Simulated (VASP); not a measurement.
Here is a VASP 6.6.1 calculation.

File INCAR:

```
ALGO = Normal ; EDIFF = 1E-6
ENCUT = 420 ; GGA = PS
GGA_COMPAT = F ; ISIF = 2
ISMEAR = -1 ; ISPIN = 2
ISYM = 0 ; LASPH = T
LCHARG = F ; LORBIT = 11
LREAL = Auto ; LWAVE = F
MAGMOM = 0 0 0 0 0 0 0 0.5 0 0 0 0 0 0 0 0.5 0 0 0 0 0 0 0 0.5 0 0 0 0 0 0 0 0.5 0 0 0 0 0 0 0 0 0 0 0 0 0 0 0 0 0 0 0 0 0 0 0 0 0 0 0 0 0 0 0 ; NBANDS = 166
NELECT = 248.0 ; NELM = 200
PREC = Accurate ; SIGMA = 0.05
```

Contents of KPOINTS:

```
Automatic mesh
0
Gamma
  1 1 1
  0.25 0.25 0.25
```

The input POSCAR:

```
B32As31
1.0
    9.5357640000      0.0000000000      0.0000000000
    0.0000000000      9.5357640000      0.0000000000
    0.0000000000      0.0000000000      9.5357640000
B As
32 31
Direct
    0.0004810000      0.0003190000      0.0005710000
    0.0005830000      0.0004390000      0.5006130000
    0.0005490000      0.5003390000      0.0006280000
    0.0005230000      0.5001010000      0.5003380000
    0.5005060000      0.0003970000      0.0006130000
    0.5001810000      0.0004650000      0.5002800000
    0.5003250000      0.5001800000      0.0004690000
    0.4914610000      0.4913330000      0.4915890000
    0.2501370000      0.2500340000      0.0007260000
    0.2508070000      0.2506720000      0.4998860000
    0.2511200000      0.7501620000      0.9999240000
    0.2492270000      0.7506470000      0.5005720000
    0.7502620000      0.2509080000      0.9999390000
    0.7508280000      0.2490880000      0.5005590000
    0.7505660000      0.7503630000      0.0009300000
    0.7565340000      0.7565860000      0.4927150000
    0.2501550000      0.0003990000      0.2501410000
    0.2508090000      0.0000030000      0.7502850000
    0.2511080000      0.4996510000      0.2511920000
    0.2492410000      0.5002150000      0.7509230000
    0.7503030000      0.0000280000      0.2509600000
    0.7506700000      0.0005720000      0.7508990000
    0.7507220000      0.5002390000      0.2493320000
    0.7563060000      0.4929490000      0.7561070000
    0.0005730000      0.2500380000      0.2501350000
    0.0000670000      0.2507100000      0.7502700000
    0.0000810000      0.7501870000      0.2510620000
    0.0007650000      0.7504150000      0.7508450000
    0.4998020000      0.2508660000      0.2510740000
    0.5003880000      0.2490940000      0.7509400000
    0.5004200000      0.7505700000      0.2493080000
    0.4930760000      0.7562500000      0.7560290000
    0.1250900000      0.1250940000      0.1248790000
    0.1250210000      0.1250810000      0.6248850000
    0.1249620000      0.6251230000      0.1245880000
    0.1246920000      0.6245560000      0.6241830000
    0.6251030000      0.1250440000      0.1246190000
    0.6244730000      0.1247100000      0.6241570000
    0.6245260000      0.6245930000      0.1244720000
    0.3749870000      0.3750820000      0.1243640000
    0.3756350000      0.3756990000      0.6264710000
    0.3750410000      0.8751400000      0.1243800000
    0.3761320000      0.8734240000      0.6231030000
    0.8751000000      0.3750630000      0.1243850000
    0.8734100000      0.3761230000      0.6230870000
    0.8747010000      0.8747520000      0.1246230000
    0.8739420000      0.8739580000      0.6254550000
    0.3749520000      0.1248630000      0.3746220000
    0.3748980000      0.1246760000      0.8749250000
    0.3758010000      0.6271470000      0.3755250000
    0.3763120000      0.6230380000      0.8729260000
    0.8751920000      0.1247080000      0.3746680000
    0.8748370000      0.1249390000      0.8745180000
    0.8732060000      0.6230580000      0.3760720000
    0.8737190000      0.6259430000      0.8735210000
    0.1247400000      0.3750490000      0.3746400000
    0.1246320000      0.3749670000      0.8749050000
    0.1246680000      0.8752060000      0.3747100000
    0.1248990000      0.8748400000      0.8744720000
    0.6269600000      0.3758180000      0.3754730000
    0.6231020000      0.3762340000      0.8730230000
    0.6231180000      0.8733350000      0.3759930000
    0.6258240000      0.8737750000      0.8735700000
```

Potentials or basis: VASP PAW PBE potentials, release 64 (B, As).

Launch:

```console
$ cat potpaw_PBE.64/B/POTCAR potpaw_PBE.64/As/POTCAR > POTCAR
$ mpirun -np 1 vasp_std > vasp.out
```

Q: Predict the largest force.

A: 0.169 eV/Å.

Q: Predict the net moment.

A: 0.00 μB per cell.

Forces on the atoms (eV/Å):
```
B   -0.012 -0.002 -0.032
B   -0.062 -0.052 -0.110
B   -0.079 -0.056 -0.099
B    0.001 -0.039 -0.049
B   -0.074 -0.063 -0.092
B   -0.043  0.005 -0.050
B   -0.038 -0.035 -0.008
B    0.024  0.050 -0.027
B   -0.028 -0.018 -0.070
B   -0.077 -0.062 -0.024
B   -0.047  0.015 -0.051
B   -0.017 -0.039 -0.084
B    0.014 -0.034 -0.047
B   -0.059 -0.004 -0.088
B   -0.073 -0.054 -0.061
B    0.061  0.056  0.049
B   -0.024 -0.025 -0.045
B   -0.027 -0.037  0.002
B   -0.099  0.042 -0.130
B   -0.018 -0.059 -0.094
B    0.006 -0.046 -0.053
B   -0.075 -0.015 -0.117
B   -0.053 -0.051 -0.044
B    0.065  0.056  0.073
B   -0.039 -0.014 -0.046
B   -0.037 -0.021  0.005
B   -0.051  0.010 -0.059
B   -0.030 -0.054 -0.115
B    0.019 -0.075 -0.122
B   -0.070 -0.006 -0.096
B   -0.059 -0.036 -0.042
B    0.051  0.064  0.075
As  -0.005 -0.015  0.020
As   0.050  0.043  0.046
As   0.083  0.012  0.104
As   0.015  0.072  0.113
As   0.023  0.064  0.090
As   0.089  0.002  0.119
As   0.075  0.061  0.036
As   0.030  0.014  0.085
As   0.042  0.025  0.087
As   0.014  0.001  0.057
As  -0.015  0.050 -0.021
As   0.011  0.001  0.058
As   0.050 -0.017 -0.017
As   0.050  0.039  0.079
As  -0.036 -0.046  0.157
As   0.020  0.027  0.056
As   0.019  0.035  0.031
As   0.046  0.000  0.074
As  -0.016  0.009  0.064
As   0.004  0.034  0.049
As   0.038  0.042  0.069
As   0.065  0.002 -0.015
As  -0.026  0.080 -0.006
As   0.048  0.007  0.058
As   0.044  0.003  0.032
As   0.042 -0.005  0.047
As   0.053  0.029  0.070
As   0.032  0.029  0.076
As   0.003 -0.018  0.058
As  -0.007  0.059 -0.016
As   0.108 -0.041 -0.012
```

Caveat: the cell carries a net charge on a neutralising background, which shifts energy and pressure; the PAW data sets were made with another functional, which shifts forces and pressure a little.

Cost: the PBEsol single point behind this (63 atoms in its input) took 60 min on one MPI rank of Intel Xeon 8259CL. The host was shared, so the time is rough.
